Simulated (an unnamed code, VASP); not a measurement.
Mo16H3S32N: VASP beside the unnamed code

```
CELL_PARAMETERS angstrom
12.64000 0.00000 0.00000
-6.32000 10.94656 0.00000
0.00000 0.00000 18.63000
ATOMIC_POSITIONS crystal
Mo 0.98975 0.99633 0.21870
Mo 0.98979 0.24640 0.21863
Mo 0.98978 0.49639 0.21888
Mo 0.98977 0.74639 0.21895
Mo 0.23977 0.99642 0.21891
Mo 0.23967 0.24634 0.21840
Mo 0.23978 0.49639 0.21886
Mo 0.23981 0.74642 0.21896
Mo 0.48981 0.99641 0.21893
Mo 0.48993 0.24659 0.21909
Mo 0.48987 0.49632 0.21913
Mo 0.48979 0.74639 0.21895
Mo 0.73977 0.99634 0.21872
Mo 0.73982 0.24638 0.21847
Mo 0.73960 0.49626 0.21917
Mo 0.73973 0.74626 0.21868
S 0.15645 0.07996 0.30263
S 0.15641 0.07944 0.13473
S 0.15644 0.32954 0.30259
S 0.15647 0.32998 0.13469
S 0.15643 0.57965 0.30282
S 0.15651 0.57985 0.13500
S 0.15645 0.82978 0.30286
S 0.15646 0.82970 0.13504
S 0.40649 0.07981 0.30293
S 0.40657 0.07993 0.13510
S 0.40563 0.32934 0.30260
S 0.40680 0.32992 0.13491
S 0.40640 0.57967 0.30293
S 0.40661 0.57968 0.13509
S 0.40651 0.82977 0.30287
S 0.40644 0.82971 0.13505
S 0.65668 0.07993 0.30265
S 0.65622 0.07947 0.13479
S 0.65681 0.32939 0.30275
S 0.65632 0.32992 0.13492
S 0.65658 0.57999 0.30296
S 0.65631 0.57941 0.13502
S 0.65660 0.82973 0.30273
S 0.65626 0.82957 0.13487
S 0.90649 0.07977 0.30256
S 0.90641 0.07964 0.13477
S 0.90631 0.32954 0.30261
S 0.90664 0.32996 0.13473
S 0.90646 0.57968 0.30295
S 0.90621 0.57965 0.13511
S 0.90631 0.82974 0.30273
S 0.90648 0.82956 0.13486
N 0.55861 0.39208 0.45074
H 0.50817 0.42863 0.47000
H 0.50634 0.29960 0.45672
H 0.63202 0.42043 0.48410
```

Alike in both runs: task single point; functional PBE; dispersion D3(BJ); k mesh 1 × 1 × 1; occupations gaussian, width 0.03 eV; no spin polarisation.

```csv
,VASP,unnamed code
version,VASP 6.6.1,unnamed code
potentials or method,"VASP PAW PBE potentials, release 64 (Mo_sv, S, N, H)","scalar-relativistic, plane waves, PAW"
plane-wave cutoff (eV),520,420
valence electrons in the cell,424,424
```

|  | VASP | unnamed code | unnamed code less VASP |
| --- | --- | --- | --- |
| gap on the k mesh at the Fermi level (eV) | 2.20 | 2.20 | -0.008 |
| rms of the force components (eV/Å) | 0.010 | 0.003 | -0.0068 |

Run times:

|  | VASP | unnamed code |
| --- | --- | --- |
| wall time | not given | 3.9 s |
| run on | 1 core | 4 threads |
| processor | AMD EPYC 7R13 | AMD EPYC 7R13 (Zen 3) |
| GPUs | none | 1 NVIDIA H100 GPU |
| launch command | `mpirun -np 1 vasp_gam > vasp.out` | not recorded |

Each time is that of a single run on a host shared with other jobs, which can slow it. A run may also have computed things that aren't shown. The unnamed code was a development build.
